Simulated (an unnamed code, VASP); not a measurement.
# One calculation of CsCl, two programs

```
Cs Cl
1.0
     0.00000    3.90564    3.98961
     3.90564    0.00000    3.98961
     3.90564    3.90564    0.00000
Cs Cl
1 1
Direct
  0.00000 0.00000 0.00000
  0.25000 0.25000 0.25000
```

Change from the starting cell: uniaxial_z strain +2.1%.

Alike in both runs: task single point; functional PBE; k mesh 6 × 6 × 6; occupations fermi-dirac, width 0.02 eV; no spin polarisation.

|  | VASP | unnamed code |
| --- | --- | --- |
| version | VASP 6.6.1 | unnamed code |
| potentials or method | VASP PAW PBE potentials, release 64 (Cs_sv, Cl) | plane waves, PAW |
| plane-wave cutoff (eV) | 500 | 420 |
| valence electrons in the cell | 16 | 16 |

```tsv
	VASP	unnamed code	unnamed code less VASP
gap on the k mesh at the Fermi level (eV)	4.30	4.30	+0.002
pressure (GPa)	-0.1	-0.1	0.00
```

Spin-orbit coupling is off throughout.

Time and hardware:

- unnamed code: 5.8 s of wall time on 4 threads (processor not recorded), started by `dft run input.yaml --threads 4 --pin off --max-ram 3686MiB --backend cpu --events-out ev --progress --plain --runs-dir out`.

Each time is that of a single run on a shared host, so it is rough. A time includes anything else that the run computed. The unnamed code was a development build. These times show the scale of the cost.
